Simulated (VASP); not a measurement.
Set up this calculation in VASP 6.6.1, as the native input.

```yaml
Task: single point
Functional: PBE
Potentials_or_basis: VASP PAW PBE potentials, release 64 (Y_sv, N)
Cutoff: 600 eV
k_mesh: 6 × 6 × 6
Occupations: gaussian, width 0.01 eV
Spin: no spin polarisation
Dipole_correction: no
Further_INCAR_settings: ALGO = Normal; EDIFF = 1e-06; NBANDS = 15
```

The structure of YN lies in POSCAR:

```
YN
1.0
    0.0000000000      2.5800723923      2.5800723923
    2.5800723923      0.0000000000      2.5800723923
    2.5800723923      2.5800723923      0.0000000000
Y N
1 1
Direct
    0.0000000000      0.0000000000      0.0000000000
    0.7500000000      0.7500000000      0.7500000000
```

The input as run:

INCAR

```
SYSTEM = YN
  ALGO = Normal
  EDIFF = 1E-6
  ENCUT = 600
  GGA = PE
  GGA_COMPAT = .False.
  ISIF = 2
  ISMEAR = 0
  LASPH = .True.
  LCHARG = .False.
  LREAL = .False.
  LWAVE = .False.
  NBANDS = 15
  NELM = 120
  PREC = Accurate
  SIGMA = 0.01
```

KPOINTS

```
k-points
0
Gamma
  6 6 6
  0 0 0
```

Potentials or basis: VASP PAW PBE potentials, release 64 (Y_sv, N).

Launch:

```console
$ cat potpaw_PBE.64/Y_sv/POTCAR potpaw_PBE.64/N/POTCAR > POTCAR
$ mpirun -np 1 vasp_std > vasp.out
```

It gave:

```json
{
 "Pressure": "8.4 GPa",
 "Band gap on the k mesh": "2.22 eV, indirect (least direct gap 2.28 eV)"
}
```

Wall time 14 s on 1 thread of Intel(R) Xeon(R) 6975P-C (Granite Rapids) (shared host), peak memory 0.18 GiB.
